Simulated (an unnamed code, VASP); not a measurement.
# One calculation of Si, two programs

```
Si
1.0
     0.00000    2.70097    2.70097
     2.70097    0.00000    2.70097
     2.70097    2.70097    0.00000
Si
2
Direct
  0.00000 0.00000 0.00000
  0.25000 0.25000 0.25000
```

Alike in both runs: functional LDA; k mesh 8 × 8 × 8; occupations gaussian, width 0.02 eV; no spin polarisation.

The unnamed code relaxed the structure, and its values are those at the end. VASP's run is a single point on that final structure, the one shown.

|  | VASP | unnamed code |
| --- | --- | --- |
| version | VASP 6.6.1 | unnamed code |
| potentials or method | VASP PAW LDA potentials, release 64 (Si) | scalar-relativistic, plane waves, PAW |
| plane-wave cutoff (eV) | 500 | 420 |
| valence electrons in the cell | 8 | 8 |

|  | VASP | unnamed code | unnamed code less VASP |
| --- | --- | --- | --- |
| gap on the k mesh at the Fermi level (eV) | 0.49 | 0.49 | +0.002 |
| least direct gap on the mesh (eV) | 2.53 | 2.53 | +0.002 |
| pressure (GPa) | 0.1 | 0.0 | -0.04 |

LDA's correlation is that of Perdew and Zunger in VASP and of Perdew and Wang (1992) in the unnamed code.

How long it took:

|  | unnamed code | VASP |
| --- | --- | --- |
| wall time | 0.74 s | not given |
| run on | 4 threads | 1 core |
| processor | Intel Xeon 6975P-C (Granite Rapids) | Intel Xeon 8259CL |
| launch command | `dft run input.yaml --threads 4 --pin off --max-ram 8192MiB --backend cpu --events-out ev --progress --plain --runs-dir out` | `mpirun -np 1 vasp_std > vasp.out` |

Each time is that of a single run on a host shared with other jobs, which can slow it. The unnamed code's time covers its whole relaxation, of 4 steps. The unnamed code was a development build. These times show the scale of the cost.
